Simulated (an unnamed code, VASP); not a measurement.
Two plane-wave programs on Nb2B3C

```xyz
6
Lattice="4.4602 0.0000 0.0000 -2.2301 3.8627 0.0000 0.0000 0.0000 4.0082" Properties=species:S:1:pos:R:3 pbc="T T T"
Nb    0.0000    2.5751    0.0000
Nb    2.2301    1.2876    0.0000
B     2.2301    0.0000    2.0041
B    -1.1151    1.9313    2.0041
B     1.1151    1.9313    2.0041
C     0.0000    0.0000    0.0000
```

Change from the starting cell: species swapped into the NdGa2Pt3 type (P6/mmm, No. 191).

Alike in both runs: functional PBE; k mesh 6 × 6 × 6; occupations gaussian, width 0.1 eV; no spin polarisation.

The unnamed code relaxed the structure, and its values are those at the end. VASP's run is a single point on that final structure, the one shown.

|  | VASP | unnamed code |
| --- | --- | --- |
| version | VASP 6.6.1 | unnamed code |
| potentials or method | VASP PAW PBE potentials, release 64 (Nb_sv, B, C) | scalar-relativistic, plane waves, PAW |
| plane-wave cutoff (eV) | 520 | 420 |
| valence electrons in the cell | 39 | 39 |

The unnamed code gave:

| Quantity | Value |
| --- | --- |
| gap on the k mesh at the Fermi level (eV) | none |
| pressure (GPa) | 0.0 |

Estimate VASP's values.

gap on the k mesh at the Fermi level (eV): none; pressure (GPa): -0.2.

A gap of «none» marks a metal or a gap that the smearing closes.

Run times:

- unnamed code: 37 s of wall time on 1 thread of an Intel Xeon at 2.7 GHz, started by `dft run input.yaml --threads 1 --pin off --max-ram 2560MiB --backend cpu --events-out ev --progress --plain --runs-dir out`.

Each run was timed once on a shared host, so it is rough. The unnamed code's time covers its whole relaxation, of 12 steps. The unnamed code was a development build. These times show the scale of the cost.
